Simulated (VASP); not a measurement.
# MgF2 (Pa-3) in VASP: notebook

Runs on MgF2. Level: PBE+D3(BJ). Tasks: single point.

Program: VASP 6.6.1. These are calculated values, not measurements. Logs are shortened: lines on timing, memory, paths and dates and some standing lists are left out, and cuts for length are marked.

### 1 The cell of the first run

The structure is cubic, space group Pa-3 (No. 205). Conventional cell: a = 5.012 Å, b = 5.012 Å, c = 5.012 Å, α = 90.00°, β = 90.00°, γ = 90.00°. Within 2.7 Å of Mg (site symmetry -3) lie 6 F at 2.05 Å. Within 2.8 Å of F (site symmetry 3) lie 3 Mg at 2.05 Å and 7 F at 2.66 to 2.78 Å.

### 2 Single point, PBE+D3(BJ)

Input file INCAR:

```
SYSTEM = MgF2
PREC     = Accurate       ! precision mode
ENCUT    = 600            ! plane-wave cutoff, eV
EDIFF    = 1E-6           ! SCF threshold, eV
ISMEAR   = 0              ! smearing method
SIGMA    = 0.1            ! smearing width, eV
LREAL    = .False.        ! projectors in reciprocal space
LASPH    = .True.         ! aspherical terms in the spheres
NELM     = 120            ! most SCF steps
ALGO     = Normal         ! electronic algorithm
ISIF     = 2              ! what is computed and relaxed
LWAVE    = .False.        ! write WAVECAR
LCHARG   = .False.        ! write CHGCAR
GGA      = PE             ! functional
IVDW     = 12             ! dispersion correction
NBANDS   = 60             ! bands
GGA_COMPAT= .False.
```

Input file KPOINTS:

```
Automatic mesh
0
Gamma
  4 4 4
  0 0 0
```

Input file POSCAR:

```
MgF2
1.0
    5.0123390000      0.0000000000      0.0000000000
    0.0000000000      5.0123390000      0.0000000000
    0.0000000000      0.0000000000      5.0123390000
Mg F
4 8
Direct
    0.0000000000      0.5000000000      0.5000000000
    0.5000000000      0.5000000000      0.0000000000
    0.5000000000      0.0000000000      0.5000000000
    0.0000000000      0.0000000000      0.0000000000
    0.3399270000      0.1600730000      0.8399270000
    0.1600730000      0.8399270000      0.3399270000
    0.8399270000      0.3399270000      0.1600730000
    0.6600730000      0.6600730000      0.6600730000
    0.3399270000      0.3399270000      0.3399270000
    0.1600730000      0.6600730000      0.8399270000
    0.8399270000      0.1600730000      0.6600730000
    0.6600730000      0.8399270000      0.1600730000
```

Potentials or basis: VASP PAW PBE potentials, release 64 (Mg_sv, F).

Run with:

```console
> cat potpaw_PBE.64/Mg_sv/POTCAR potpaw_PBE.64/F/POTCAR > POTCAR
> mpirun -np 1 vasp_std > vasp.out
```

OUTCAR:

```text
SYSTEM = MgF2
   PREC = Accurate
   ENCUT = 600
   EDIFF = 1E-6
   ISMEAR = 0
   LREAL = .False.
   LASPH = .True.
   NELM = 120
   ISIF = 2
   GGA = PE
   IVDW = 12
 IVDW          = 12

 ion  position               nearest neighbor table
   1  0.000  0.500  0.500-   7 2.05  10 2.05   8 2.05   9 2.05   6 2.05  11 2.05
   2  0.500  0.500  0.000-   8 2.05   9 2.05   5 2.05   7 2.05  10 2.05  12 2.05
   3  0.500  0.000  0.500-   5 2.05  12 2.05   8 2.05   9 2.05  11 2.05   6 2.05
   4  0.000  0.000  0.000-   6 2.05  11 2.05   7 2.05  10 2.05   5 2.05  12 2.05
   5  0.340  0.160  0.840-   3 2.05   2 2.05   4 2.05
   6  0.160  0.840  0.340-   4 2.05   3 2.05   1 2.05
   7  0.840  0.340  0.160-   1 2.05   2 2.05   4 2.05
   8  0.660  0.660  0.660-   2 2.05   1 2.05   3 2.05
   9  0.340  0.340  0.340-   2 2.05   1 2.05   3 2.05
  10  0.160  0.660  0.840-   1 2.05   2 2.05   4 2.05
  11  0.840  0.160  0.660-   4 2.05   3 2.05   1 2.05
  12  0.660  0.840  0.160-   3 2.05   2 2.05   4 2.05

  LATTYP: Found a simple cubic cell.
 ALAT       =     5.0123390000

  Lattice vectors:

 A1 = (   5.0123390000,   0.0000000000,   0.0000000000)
 A2 = (   0.0000000000,   5.0123390000,   0.0000000000)
 A3 = (   0.0000000000,   0.0000000000,   5.0123390000)

Analysis of symmetry for initial positions (statically):
=====================================================================
 Subroutine PRICEL returns:
 Original cell was already a primitive cell.

 Routine SETGRP: Setting up the symmetry group for a
 simple cubic supercell.

 Subroutine GETGRP returns: Found 24 space group operations
 (whereof  6 operations were pure point group operations)
 out of a pool of 48 trial point group operations.

The static configuration has the point symmetry S_6 .
 The point group associated with its full space group is T_h .

Analysis of symmetry for dynamics (positions and initial velocities):
=====================================================================
 Subroutine PRICEL returns:
 Original cell was already a primitive cell.

 Routine SETGRP: Setting up the symmetry group for a
 simple cubic supercell.

 Subroutine GETGRP returns: Found 24 space group operations
 (whereof  6 operations were pure point group operations)
 out of a pool of 48 trial point group operations.

The dynamic configuration has the point symmetry S_6 .
 The point group associated with its full space group is T_h .

 Subroutine INISYM returns: Found 24 space group operations
 (whereof  6 operations are pure point group operations),
 and found     1 'primitive' translations

----------------------------------------------------------------------------------------

                                     Primitive cell

  volume of cell :     125.9277

  direct lattice vectors                    reciprocal lattice vectors
     5.012339000  0.000000000  0.000000000     0.199507655  0.000000000  0.000000000
     0.000000000  5.012339000  0.000000000     0.000000000  0.199507655  0.000000000
     0.000000000  0.000000000  5.012339000     0.000000000  0.000000000  0.199507655

  length of vectors
     5.012339000  5.012339000  5.012339000     0.199507655  0.199507655  0.199507655

  position of ions in fractional coordinates (direct lattice)
     0.000000000  0.500000000  0.500000000
     0.500000000  0.500000000  0.000000000
     0.500000000  0.000000000  0.500000000
     0.000000000  0.000000000  0.000000000
     0.339927000  0.160073000  0.839927000
     0.160073000  0.839927000  0.339927000
     0.839927000  0.339927000  0.160073000
     0.660073000  0.660073000  0.660073000
     0.339927000  0.339927000  0.339927000
     0.160073000  0.660073000  0.839927000
     0.839927000  0.160073000  0.660073000
     0.660073000  0.839927000  0.160073000

  ion indices of the primitive-cell ions
   primitive index   ion index
                 1           1
                 2           2
                 3           3
                 4           4
                 5           5
                 6           6
                 7           7
                 8           8
                 9           9
                10          10
                11          11
                12          12

----------------------------------------------------------------------------------------

 KPOINTS: Automatic mesh

Automatic generation of k-mesh.
 Grid dimensions read from file:
 generate k-points for:    4    4    4

 Generating k-lattice:

  Cartesian coordinates                     Fractional coordinates (reciprocal lattice)
     0.049876914  0.000000000  0.000000000     0.250000000  0.000000000  0.000000000
     0.000000000  0.049876914  0.000000000     0.000000000  0.250000000  0.000000000
     0.000000000  0.000000000  0.049876914     0.000000000  0.000000000  0.250000000

  Length of vectors
     0.049876914  0.049876914  0.049876914

  Shift w.r.t. Gamma in fractional coordinates (k-lattice)
     0.000000000  0.000000000  0.000000000

 Subroutine IBZKPT returns following result:
 ===========================================

 Found     11 irreducible k-points:

 Following reciprocal coordinates:
            Coordinates               Weight
  0.000000  0.000000  0.000000      1.000000
  0.250000  0.000000  0.000000      6.000000
  0.500000  0.000000  0.000000      3.000000
  0.250000  0.250000  0.000000     12.000000
  0.500000  0.250000  0.000000      6.000000
 -0.250000  0.500000  0.000000      6.000000
  0.500000  0.500000  0.000000      3.000000
  0.250000  0.250000  0.250000      8.000000
  0.500000  0.250000  0.250000     12.000000
  0.500000  0.500000  0.250000      6.000000
  0.500000  0.500000  0.500000      1.000000
   k-points           NKPTS =     11   k-points in BZ     NKDIM =     11   number of bands    NBANDS=     60
   number of dos      NEDOS =    301   number of ions     NIONS =     12
   total plane-waves  NPLWV =  64000
   dimension x,y,z NGX =    40 NGY =   40 NGZ =   40
   dimension x,y,z NGXF=    80 NGYF=   80 NGZF=   80
   ions per type =               4   8
   NGX,Y,Z   is equivalent  to a cutoff of  13.27, 13.27, 13.27 a.u.
   NGXF,Y,Z  is equivalent  to a cutoff of  26.53, 26.53, 26.53 a.u.
 SYSTEM =  MgF2
   PREC   = accura    normal or accurate (medium, high low for compatibility)
   ISTART =      0    job   : 0-new  1-cont  2-samecut
   ICHARG =      2    charge: 1-file 2-atom 10-const
   ISPIN  =      1    spin polarized calculation?
   LNONCOLLINEAR =      F non collinear calculations
   LSORBIT =      F    spin-orbit coupling
   LASPH  =      T    aspherical Exc in radial PAW
   ENCUT  =  600.0 eV  44.10 Ry    6.64 a.u.  10.01 10.01 10.01*2*pi/ulx,y,z
   NELM   =    120;   NELMIN=  2; NELMDL= -5     # of ELM steps
   EDIFF  = 0.1E-05   stopping-criterion for ELM
   LREAL  =      F    real-space projection
   EDIFFG = 0.1E-04   stopping-criterion for IOM
   NSW    =      0    number of steps for IOM
   IBRION =     -1    ionic relax: 0-MD 1-quasi-New 2-CG
   NFREE  =      0    steps in history (QN), initial steepest desc. (CG)
   ISIF   =      2    stress and relaxation
   ISYM   =      2    0-nonsym 1-usesym 2-fastsym
   POTIM  = 0.5000    time-step for ionic-motion
   TEBEG  =    0.0;   TEEND  =   0.0 temperature during run
   PSTRESS=    0.0 pullay stress
   NELECT =      96.0000    total number of electrons
   NUPDOWN=      -1.0000    fix difference up-down
   EMIN   =  10.00;   EMAX   =-10.00  energy-range for DOS
   EFERMI =   0.00;   METHOD = LEGACY
   ISMEAR =     0;   SIGMA  =   0.10  broadening in eV -4-tet -1-fermi 0-gaus
   EFERMI_NEDOS =   21; number of points for ismear=-14 and -15
   IALGO  =     38    algorithm
   IMIX   =      4    mixing-type and parameters
     AMIX     =   0.40;   BMIX     =  1.00
     AMIX_MAG =   1.60;   BMIX_MAG =  1.00
  volume/ion in A,a.u.               =      10.49        70.82
  Fermi-wavevector in a.u.,A,eV,Ry     =   1.495517  2.826118 30.430414  2.236572
  Thomas-Fermi vector in A             =   2.607652
   LORBIT       =      0    0 simple, 1 ext, 2 COOP (PROOUT), +10 PAW based schemes
   GGA     = PE    functional components
   LHFCALC =     F    Hartree Fock is set to
   AEXX    =    0.0000 exact exchange contribution
   IVDW    =    12    specifies the selected vdW correction
   LEPSILON=     F    determine dielectric tensor
   LRPA    =     F    only Hartree local field effects (RPA)
 non-spin polarized calculation
 Gauss-broadening in eV      SIGMA  =   0.10
  energy-cutoff  :      600.00
  volume of cell :      125.93
 maximum number of plane-waves:      4224
   NGX = 21   NGY = 21   NGZ = 21

 number of electron      95.9999914 magnetization

 Free energy of the ion-electron system (eV)
  ---------------------------------------------------
  ext. energy  EPLUGINS =         0.00000000
  ---------------------------------------------------
  free energy    TOTEN  =       -62.24633248 eV

  energy without entropy =      -62.24633248  energy(sigma->0) =      -62.24633248

 E-fermi :  -0.1764     XC(G=0): -10.2100

 val. band max:       -0.8798235223   @ k =   0.0000   0.0000   0.0000
 cond. band min:       5.8423380855   @ k =   0.0000   0.0000   0.0000
 fundamental gap:      6.7221616079
 Fermi energy:        -0.1763838920

 k-point     1 :       0.0000    0.0000    0.0000
  band No.  band energies     occupation
      1     -72.0868      2.00000
      2     -72.0854      2.00000
      3     -72.0854      2.00000
      4     -72.0854      2.00000
      5     -38.8882      2.00000
      6     -38.8851      2.00000
[... 52 lines left out ...]
     59      14.1351      0.00000
     60      14.1351      0.00000

 k-point     2 :       0.2500    0.0000    0.0000
  band No.  band energies     occupation
      1     -72.0864      2.00000
      2     -72.0857      2.00000
      3     -72.0856      2.00000
      4     -72.0856      2.00000
      5     -38.8877      2.00000
      6     -38.8855      2.00000
[... 52 lines left out ...]
     59      14.1038      0.00000
     60      14.2571      0.00000

 k-point     3 :       0.5000    0.0000    0.0000
  band No.  band energies     occupation
      1     -72.0859      2.00000
      2     -72.0859      2.00000
      3     -72.0855      2.00000
      4     -72.0855      2.00000
      5     -38.8864      2.00000
      6     -38.8864      2.00000
[... 493 lines left out ...]
     59      14.6092      0.00000
     60      14.6092      0.00000

 k-point    11 :       0.5000    0.5000    0.5000
  band No.  band energies     occupation
      1     -72.0859      2.00000
      2     -72.0859      2.00000
      3     -72.0859      2.00000
      4     -72.0859      2.00000
      5     -38.8866      2.00000
      6     -38.8866      2.00000
[... 52 lines left out ...]
     59      14.8884      0.00000
     60      14.8884      0.00000

------------------------ aborting loop because EDIFF is reached ----------------------------------------

 Edisp (eV)   -1.83534

 E8    (eV) :    -0.6727

  FORCE on cell =-STRESS in cart. coord.  units (eV):
  Direction    XX          YY          ZZ          XY          YZ          ZX
  --------------------------------------------------------------------------------------
  -------------------------------------------------------------------------------------
  Total      -1.94552    -1.94552    -1.94552    -0.00000     0.00000    -0.00000
  in kB     -24.75290   -24.75290   -24.75290    -0.00000     0.00000    -0.00000
  external pressure =      -24.75 kB  Pullay stress =        0.00 kB

 VOLUME and BASIS-vectors are now :
 -----------------------------------------------------------------------------
  energy-cutoff  :      600.00
  volume of cell :      125.93
      direct lattice vectors                 reciprocal lattice vectors
     5.012339000  0.000000000  0.000000000     0.199507655  0.000000000  0.000000000
     0.000000000  5.012339000  0.000000000     0.000000000  0.199507655  0.000000000
     0.000000000  0.000000000  5.012339000     0.000000000  0.000000000  0.199507655

 POSITION                                       TOTAL-FORCE (eV/Angst)
 -----------------------------------------------------------------------------------
      0.00000      2.50617      2.50617         0.000000      0.000000      0.000000
      2.50617      2.50617      0.00000         0.000000      0.000000      0.000000
      2.50617      0.00000      2.50617         0.000000      0.000000      0.000000
      0.00000      0.00000      0.00000         0.000000      0.000000      0.000000
      1.70383      0.80234      4.21000         0.001493     -0.001493      0.001493
      0.80234      4.21000      1.70383        -0.001493      0.001493      0.001493
      4.21000      1.70383      0.80234         0.001493      0.001493     -0.001493
      3.30851      3.30851      3.30851        -0.001493     -0.001493     -0.001493
      1.70383      1.70383      1.70383         0.001493      0.001493      0.001493
      0.80234      3.30851      4.21000        -0.001493     -0.001493      0.001493
      4.21000      0.80234      3.30851         0.001493     -0.001493     -0.001493
      3.30851      4.21000      0.80234        -0.001493      0.001493     -0.001493
 -----------------------------------------------------------------------------------
    total drift:                                0.000000      0.000000     -0.000000

  FREE ENERGIE OF THE ION-ELECTRON SYSTEM (eV)
  ---------------------------------------------------
  free  energy   TOTEN  =       -64.0816749369 eV

  energy  without entropy=      -64.0816749369  energy(sigma->0) =      -64.08167494
```

It took 48 s on 1 thread of Intel Xeon 6975P-C (Granite Rapids), shared host; peak memory 0.27 GiB.

Results:

```yaml
Free_energy: -64.0817 eV
Pressure: -2.5 GPa
Band_gap_on_the_k_mesh: 6.72 eV
Dispersion_energy_per_atom: -0.153 eV
```

Forces on the atoms (eV/Å):
```
Mg   0.000  0.000  0.000
Mg   0.000  0.000  0.000
Mg   0.000  0.000  0.000
Mg   0.000  0.000  0.000
F    0.001 -0.001  0.001
F   -0.001  0.001  0.001
F    0.001  0.001 -0.001
F   -0.001 -0.001 -0.001
F    0.001  0.001  0.001
F   -0.001 -0.001  0.001
F    0.001 -0.001 -0.001
F   -0.001  0.001 -0.001
```

Caveat: the cutoff is under 1.25 times the usual one of these potentials, so pressure, stress and relaxed cells hold a basis-set (Pulay) error.

### 3 Single point, PBE+D3(BJ)

This run uses another cell than the first one, of 10.28 Å³/atom.

Input file INCAR:

```
SYSTEM = MgF2
PREC = Accurate ; ENCUT = 600
EDIFF = 1E-6 ; ISMEAR = 0
SIGMA = 0.02 ; LREAL = .False.
LASPH = .True. ; NELM = 120
ALGO = Normal ; ISIF = 2
LWAVE = .False. ; LCHARG = .True.
GGA = PE ; IVDW = 12
LELF = .True. ; LVHAR = .True.
NBANDS = 60 ; GGA_COMPAT = .False.
```

Input file KPOINTS:

```
Automatic mesh
0
Gamma
  6 6 6
  0 0 0
```

Input file POSCAR:

```
MgF2
1.0
    4.9784787761      0.0000000000      0.0000000000
    0.0000000000      4.9784787761      0.0000000000
    0.0000000000      0.0000000000      4.9784787761
Mg F
4 8
Direct
    0.0000000000      0.5000000000      0.5000000000
    0.5000000000      0.5000000000      0.0000000000
    0.5000000000      0.0000000000      0.5000000000
    0.0000000000      0.0000000000      0.0000000000
    0.3406677141      0.1593322859      0.8406677141
    0.1593322859      0.8406677141      0.3406677141
    0.8406677141      0.3406677141      0.1593322859
    0.6593322859      0.6593322859      0.6593322859
    0.3406677141      0.3406677141      0.3406677141
    0.1593322859      0.6593322859      0.8406677141
    0.8406677141      0.1593322859      0.6593322859
    0.6593322859      0.8406677141      0.1593322859
```

Potentials or basis: VASP PAW PBE potentials, release 64 (Mg_sv, F).

Run with:

```console
> cat potpaw_PBE.64/Mg_sv/POTCAR potpaw_PBE.64/F/POTCAR > POTCAR
> mpirun -np 1 vasp_std > vasp.out
```

Wall time 2.2 min (1 thread of AMD EPYC 7R13 (Zen 3), shared host); peak memory 0.3 GiB.

The run converged. Its results:

```
Free energy                : -64.0913 eV
Pressure                   : -0.4 GPa
Band gap on the k mesh     : 6.87 eV
Dispersion energy per atom : -0.156 eV
```

Levels at points of the mesh, in eV from the valence-band top:
```csv
k point,band 46,band 47,band 48,band 49,band 50,band 51
"(0.00, 0.00, 0.00)",0.00,0.00,0.00,6.87,12.54,12.54
"(0.50, 0.00, 0.00)",-0.29,-0.06,-0.06,9.13,9.13,12.88
"(0.50, 0.50, 0.00)",-0.27,-0.27,-0.27,10.69,10.69,10.69
"(0.50, 0.50, 0.50)",-0.48,-0.48,-0.48,11.86,11.86,11.86
```

Caveat: the cutoff is under 1.25 times the usual one of these potentials, so pressure, stress and relaxed cells hold a basis-set (Pulay) error. A k mesh can miss the band edges.

[end of part 1 of 2]
